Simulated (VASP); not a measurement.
# Ga2SiS (P2/m) in VASP: relaxation of cell and atoms with PBE

Aim: the relaxation of cell and atoms of Ga2SiS with PBE.

Everything below comes from runs of VASP 6.6.1. Logs are shortened: lines on timing, memory, paths and dates and some standing lists are left out, and cuts for length are marked.

### Step 1. The cell of the first run

It takes space group P2/m (No. 10, monoclinic). Conventional cell: a = 3.567 Å, b = 4.936 Å, c = 4.323 Å, α = 90.00°, β = 101.60°, γ = 90.00°. Within 2.9 Å of Ga (site symmetry 2/m) lie 2 Ga at 2.16 Å and 2 Si at 2.47 Å and 2 S at 2.51 Å. Ga (site symmetry 2/m) has 2 S at 1.78 Å and 2 Ga at 2.16 Å within 2.4 Å. Si (site symmetry 2/m) has 6 Ga at 2.47 to 3.28 Å within 3.3 Å. Within 2.4 Å of S (site symmetry 2/m) lie 2 Ga at 1.78 Å.

The cell was generated, and may not be a known phase.

### Step 2. Relaxation of cell and atoms, PBE

INCAR

```
PREC = Accurate ; ENCUT = 500
EDIFF = 1E-7 ; ISMEAR = 0
SIGMA = 0.15 ; LREAL = False
LASPH = True ; NELM = 120
ALGO = Normal ; ISIF = 3
LWAVE = False ; LCHARG = False
GGA = PE ; IBRION = 2
NSW = 36 ; EDIFFG = -0.08
GGA_COMPAT = False ; NELMIN = 4
```

KPOINTS

```
Automatic mesh
0
Gamma
  4 3 3
```

POSCAR

```
Ga2SiS
1.0
    3.5666223600      0.0000000000      0.0000000000
    0.0000000000      4.9364707000      0.0000000000
   -0.8695451100      0.0000000000      4.2344779600
Ga Si S
2 1 1
Direct
    0.0000000000      0.0000000000      0.0000000000
    0.0000000000      0.0000000000      0.5000000000
    0.0000000000      0.5000000000      0.0000000000
    0.5000000000      0.0000000000      0.5000000000
```

Potentials or basis: VASP PAW PBE potentials, release 64 (Ga_d, Si, S).

On the command line:

```sh
cat potpaw_PBE.64/Ga_d/POTCAR potpaw_PBE.64/Si/POTCAR potpaw_PBE.64/S/POTCAR > POTCAR
mpirun -np 1 vasp_std > vasp.out
```

OUTCAR:

```text
PREC = Accurate
   ENCUT = 500
   EDIFF = 1E-7
   ISMEAR = 0
   LREAL = False
   LASPH = True
   NELM = 120
   ISIF = 3
   GGA = PE
   IBRION = 2
   NSW = 36
   EDIFFG = -0.08
   NELMIN = 4

 ion  position               nearest neighbor table
   1  0.000  0.000  0.000-   2 2.16   2 2.16   3 2.47   3 2.47   4 2.51   4 2.51
   2  0.000  0.000  0.500-   4 1.78   4 1.78   1 2.16   1 2.16
   3  0.000  0.500  0.000-   1 2.47   1 2.47
   4  0.500  0.000  0.500-   2 1.78   2 1.78   1 2.51   1 2.51

  LATTYP: Found a simple monoclinic cell.
 ALAT       =     3.5666223600
 B/A-ratio  =     1.3840743992
 C/A-ratio  =     1.2120251890
 COS(beta)  =    -0.2011515315

  Lattice vectors:

 A1 = (   3.5666223600,   0.0000000000,   0.0000000000)
 A2 = (   0.0000000000,   4.9364707000,   0.0000000000)
 A3 = (  -0.8695451100,   0.0000000000,   4.2344779600)

Analysis of symmetry for initial positions (statically):
=====================================================================
 Subroutine PRICEL returns:
 Original cell was already a primitive cell.

 Routine SETGRP: Setting up the symmetry group for a
 simple monoclinic supercell.

 Subroutine GETGRP returns: Found  4 space group operations
 (whereof  4 operations were pure point group operations)
 out of a pool of  4 trial point group operations.

The static configuration has the point symmetry C_2h.

Analysis of symmetry for dynamics (positions and initial velocities):
=====================================================================
 Subroutine PRICEL returns:
 Original cell was already a primitive cell.

 Routine SETGRP: Setting up the symmetry group for a
 simple monoclinic supercell.

 Subroutine GETGRP returns: Found  4 space group operations
 (whereof  4 operations were pure point group operations)
 out of a pool of  4 trial point group operations.

The dynamic configuration has the point symmetry C_2h.

 Subroutine INISYM returns: Found  4 space group operations
 (whereof  4 operations are pure point group operations),
 and found     1 'primitive' translations

----------------------------------------------------------------------------------------

                                     Primitive cell

  volume of cell :      74.5544

  direct lattice vectors                    reciprocal lattice vectors
     3.566622360  0.000000000  0.000000000     0.280377315  0.000000000  0.057575155
     0.000000000  4.936470700  0.000000000     0.000000000  0.202573875  0.000000000
    -0.869545110  0.000000000  4.234477960     0.000000000  0.000000000  0.236156619

  length of vectors
     3.566622360  4.936470700  4.322836140     0.286227771  0.202573875  0.236156619

  position of ions in fractional coordinates (direct lattice)
     0.000000000  0.000000000  0.000000000
     0.000000000  0.000000000  0.500000000
     0.000000000  0.500000000  0.000000000
     0.500000000  0.000000000  0.500000000

  ion indices of the primitive-cell ions
   primitive index   ion index
                 1           1
                 2           2
                 3           3
                 4           4

----------------------------------------------------------------------------------------

 KPOINTS: Automatic mesh

Automatic generation of k-mesh.
 Grid dimensions read from file:
 generate k-points for:    4    3    3

 Generating k-lattice:

  Cartesian coordinates                     Fractional coordinates (reciprocal lattice)
     0.070094329  0.000000000  0.014393789     0.250000000  0.000000000  0.000000000
     0.000000000  0.067524625  0.000000000     0.000000000  0.333333333  0.000000000
     0.000000000  0.000000000  0.078718873     0.000000000  0.000000000  0.333333333

  Length of vectors
     0.071556943  0.067524625  0.078718873

  Shift w.r.t. Gamma in fractional coordinates (k-lattice)
     0.000000000  0.000000000  0.000000000

 Subroutine IBZKPT returns following result:
 ===========================================

 Found     14 irreducible k-points:

 Following reciprocal coordinates:
            Coordinates               Weight
  0.000000  0.000000  0.000000      1.000000
  0.250000  0.000000 -0.000000      2.000000
  0.500000  0.000000 -0.000000      1.000000
  0.000000  0.333333  0.000000      2.000000
  0.250000  0.333333 -0.000000      4.000000
  0.500000  0.333333 -0.000000      2.000000
  0.000000  0.000000  0.333333      2.000000
  0.250000  0.000000  0.333333      2.000000
  0.500000  0.000000  0.333333      2.000000
 -0.250000  0.000000  0.333333      2.000000
  0.000000  0.333333  0.333333      4.000000
  0.250000  0.333333  0.333333      4.000000
  0.500000  0.333333  0.333333      4.000000
 -0.250000  0.333333  0.333333      4.000000
   k-points           NKPTS =     14   k-points in BZ     NKDIM =     14   number of bands    NBANDS=     22
   number of dos      NEDOS =    301   number of ions     NIONS =      4
   total plane-waves  NPLWV =  32256
   dimension x,y,z NGX =    28 NGY =   36 NGZ =   32
   dimension x,y,z NGXF=    56 NGYF=   72 NGZF=   64
   ions per type =               2   1   1
   NGX,Y,Z   is equivalent  to a cutoff of  13.05, 12.12, 12.31 a.u.
   NGXF,Y,Z  is equivalent  to a cutoff of  26.10, 24.25, 24.61 a.u.
 SYSTEM =  unknown system
   PREC   = accura    normal or accurate (medium, high low for compatibility)
   ISTART =      0    job   : 0-new  1-cont  2-samecut
   ICHARG =      2    charge: 1-file 2-atom 10-const
   ISPIN  =      1    spin polarized calculation?
   LNONCOLLINEAR =      F non collinear calculations
   LSORBIT =      F    spin-orbit coupling
   LASPH  =      T    aspherical Exc in radial PAW
   ENCUT  =  500.0 eV  36.75 Ry    6.06 a.u.   6.50  9.00  7.88*2*pi/ulx,y,z
   NELM   =    120;   NELMIN=  4; NELMDL= -5     # of ELM steps
   EDIFF  = 0.1E-06   stopping-criterion for ELM
   LREAL  =      F    real-space projection
   EDIFFG = -.8E-01   stopping-criterion for IOM
   NSW    =     36    number of steps for IOM
   IBRION =      2    ionic relax: 0-MD 1-quasi-New 2-CG
   NFREE  =      1    steps in history (QN), initial steepest desc. (CG)
   ISIF   =      3    stress and relaxation
   ISYM   =      2    0-nonsym 1-usesym 2-fastsym
   POTIM  = 0.5000    time-step for ionic-motion
   TEBEG  =    0.0;   TEEND  =   0.0 temperature during run
   PSTRESS=    0.0 pullay stress
   NELECT =      36.0000    total number of electrons
   NUPDOWN=      -1.0000    fix difference up-down
   EMIN   =  10.00;   EMAX   =-10.00  energy-range for DOS
   EFERMI =   0.00;   METHOD = LEGACY
   ISMEAR =     0;   SIGMA  =   0.15  broadening in eV -4-tet -1-fermi 0-gaus
   EFERMI_NEDOS =   21; number of points for ismear=-14 and -15
   IALGO  =     38    algorithm
   IMIX   =      4    mixing-type and parameters
     AMIX     =   0.40;   BMIX     =  1.00
     AMIX_MAG =   1.60;   BMIX_MAG =  1.00
  volume/ion in A,a.u.               =      18.64       125.78
  Fermi-wavevector in a.u.,A,eV,Ry     =   1.284353  2.427076 22.443669  1.649563
  Thomas-Fermi vector in A             =   2.416552
   LORBIT       =      0    0 simple, 1 ext, 2 COOP (PROOUT), +10 PAW based schemes
   GGA     = PE    functional components
   LHFCALC =     F    Hartree Fock is set to
   AEXX    =    0.0000 exact exchange contribution
   IVDW    =     0    specifies the selected vdW correction
   LEPSILON=     F    determine dielectric tensor
   LRPA    =     F    only Hartree local field effects (RPA)
 conjugate gradient relaxation of ions
 non-spin polarized calculation
 Gauss-broadening in eV      SIGMA  =   0.15
  energy-cutoff  :      500.00
  volume of cell :       74.55
 maximum number of plane-waves:      1912
 NGX is ok and might be reduce to    28
   NGX = 13   NGY = 19   NGZ = 15

--------------------------------------- Ionic step        1  -------------------------------------------

 number of electron      36.0000002 magnetization

 Free energy of the ion-electron system (eV)
  ---------------------------------------------------
  ext. energy  EPLUGINS =         0.00000000
  ---------------------------------------------------
  free energy    TOTEN  =        -5.56253584 eV

  energy without entropy =       -5.54288888  energy(sigma->0) =       -5.55271236

 E-fermi :   6.1794     XC(G=0): -10.1562

 val. band max:        6.1242623487   @ k =   0.0000   0.3333   0.0000
 cond. band min:       6.3422691976   @ k =   0.5000   0.0000   0.3333
 fundamental gap:      0.2180068489
 Fermi energy:         6.1794477867

 k-point     1 :       0.0000    0.0000    0.0000
  band No.  band energies     occupation
      1     -13.8736      2.00000
      2     -11.6657      2.00000
      3     -11.1603      2.00000
      4     -11.1420      2.00000
      5     -10.8784      2.00000
      6      -9.7329      2.00000
[... 14 lines left out ...]
     21      10.0732      0.00000
     22      10.9492      0.00000
[... 421 lines left out ...]
 POSITION                                       TOTAL-FORCE (eV/Angst)
 -----------------------------------------------------------------------------------
     -1.19950      0.00000      4.82454         0.000000      0.000000      0.000000
     -0.59975      0.00000      2.41227        -0.000000      0.000000      0.000000
     -0.00000      2.48278      0.00000         0.000000      0.000000      0.000000
      1.78780      0.00000      2.39739         0.000000      0.000000      0.000000
 -----------------------------------------------------------------------------------
    total drift:                               -0.000000     -0.000000      0.000000

  FREE ENERGIE OF THE ION-ELECTRON SYSTEM (eV)
  ---------------------------------------------------
  free  energy   TOTEN  =       -12.8578993534 eV

  energy  without entropy=      -12.8241734703  energy(sigma->0) =      -12.84103641

[... ionic steps 4 to 11 ...]

--------------------------------------- Ionic step       12  -------------------------------------------

 number of electron      36.0000046 magnetization

------------------------ aborting loop because EDIFF is reached ----------------------------------------

  FORCE on cell =-STRESS in cart. coord.  units (eV):
  Direction    XX          YY          ZZ          XY          YZ          ZX
  --------------------------------------------------------------------------------------
  -------------------------------------------------------------------------------------
  Total        0.4609582     -0.2870916     -0.2114068      0.0000000      0.0000000      0.1300559
  in kB        6.7647019     -4.2131574     -3.1024590      0.0000000      0.0000000      1.9086106
  external PRESSURE =      -0.1836382 kB  Pullay stress =       0.0000000 kB

 VOLUME and BASIS-vectors are now :
 -----------------------------------------------------------------------------
  energy-cutoff  :      500.00
  volume of cell :      109.18
      direct lattice vectors                 reciprocal lattice vectors
     4.952376704  0.000000000 -0.562477701     0.210833844  0.000000000  0.078453983
     0.000000000  4.767634456  0.000000000     0.000000000  0.209747624  0.000000000
    -1.796534124  0.000000000  4.827928197     0.024563194  0.000000000  0.216268464
[... 39 lines left out ...]
 POSITION                                       TOTAL-FORCE (eV/Angst)
 -----------------------------------------------------------------------------------
      0.00000      0.00000     -0.00000        -0.000000      0.000000      0.000000
     -0.89822      0.00000      2.41327         0.000000      0.000000      0.000000
      0.00000      2.38413      0.00000         0.000000      0.000000      0.000000
      1.57788      0.00000      2.13212         0.000000      0.000000      0.000000
 -----------------------------------------------------------------------------------
    total drift:                               -0.000000     -0.000000      0.000000

  FREE ENERGIE OF THE ION-ELECTRON SYSTEM (eV)
  ---------------------------------------------------
  free  energy   TOTEN  =       -13.2280763874 eV

  energy  without entropy=      -13.2127602874  energy(sigma->0) =      -13.22041834

--------------------------------------- Ionic step       14  -------------------------------------------

 number of electron      36.0000010 magnetization

 Free energy of the ion-electron system (eV)
  ---------------------------------------------------
  ext. energy  EPLUGINS =         0.00000000
  ---------------------------------------------------
  free energy    TOTEN  =       -13.23183833 eV

  energy without entropy =      -13.21749944  energy(sigma->0) =      -13.22466888

 E-fermi :   2.6497     XC(G=0):  -8.4553

 val. band max:        2.5711847200   @ k =   0.2500   0.0000   0.3333
 cond. band min:       2.6843237688   @ k =   0.5000   0.3333   0.3333
 fundamental gap:      0.1131390488
 Fermi energy:         2.6497340733

 k-point     1 :       0.0000    0.0000    0.0000
  band No.  band energies     occupation
      1     -12.7113      2.00000
      2     -12.6116      2.00000
      3     -12.4624      2.00000
      4     -12.4394      2.00000
      5     -12.3304      2.00000
      6     -12.2935      2.00000
[... 14 lines left out ...]
     21       5.4999      0.00000
     22       6.4116      0.00000
[... 345 lines left out ...]
 POSITION                                       TOTAL-FORCE (eV/Angst)
 -----------------------------------------------------------------------------------
     -1.79886      0.00000      4.78796         0.000000      0.000000      0.000000
     -0.89943      0.00000      2.39398         0.000000      0.000000      0.000000
      0.00000      2.37713      0.00000        -0.000000      0.000000      0.000000
      1.59387      0.00000      2.12024         0.000000      0.000000      0.000000
 -----------------------------------------------------------------------------------
    total drift:                               -0.000000     -0.000000      0.000000

  FREE ENERGIE OF THE ION-ELECTRON SYSTEM (eV)
  ---------------------------------------------------
  free  energy   TOTEN  =       -13.2318383284 eV

  energy  without entropy=      -13.2174994372  energy(sigma->0) =      -13.22466888

 reached required accuracy - stopping structural energy minimisation
```

Wall time 5 min (1 thread of Intel Xeon 8481C, shared host); peak memory 0.19 GiB.

Results:

* Free energy: -13.2318 eV
* Relaxed volume: 27.21 Å³/atom
* Relaxed cell: a = 5.017 Å, b = 4.754 Å, c = 5.115 Å, α = 90.00°, β = 116.86°, γ = 90.00°
* Space group after relaxing (to 0.1 Å): P2/m (No. 10)
* Energy gained by relaxing: 1917.3 meV/atom
* Ionic steps: 14
* Pressure after relaxing: 0.0 GPa
* Band gap on the k mesh: zero (bands 18 and 19 overlap by 1.10 eV)

The path:
```csv
step,energy change (eV),largest force (eV/Å),pressure (GPa),volume (Å³)
1,0.0000,0.0000,54.34,74.55
2,-5.7249,0.0000,-8.08,156.15
3,-7.2954,0.0000,-0.54,114.22
4,-7.3060,0.0000,-1.43,117.16
5,-7.3054,0.0000,-1.16,116.22
6,-7.4441,0.0000,-0.21,112.87
7,-7.4802,0.0000,0.79,110.24
8,-7.5791,0.0000,0.26,110.56
9,-7.6492,0.0000,-0.44,110.59
10,-7.6496,0.0000,-0.37,110.63
11,-7.6501,0.0000,-0.39,110.62
12,-7.6655,0.0000,-0.02,109.18
13,-7.6655,0.0000,-0.01,109.15
14,-7.6693,0.0000,0.03,108.83
```

Final structure:
```
CELL_PARAMETERS angstrom
4.98661 0.00000 -0.54747
0.00000 4.75426 0.00000
-1.79886 0.00000 4.78796
ATOMIC_POSITIONS crystal
Ga 0.00000 0.00000 0.00000
Ga 0.00000 0.00000 0.50000
Si 0.00000 0.50000 0.00000
S 0.50000 0.00000 0.50000
```

Caveat: the k points lie up to 0.44 Å⁻¹ apart in the final cell, too coarse for converged energies and pressures of a metal; the volume moved by over 15 % at a fixed basis, so the end points are rough.

The gap in the log of VASP goes by the Fermi energy; the results here count the filled bands.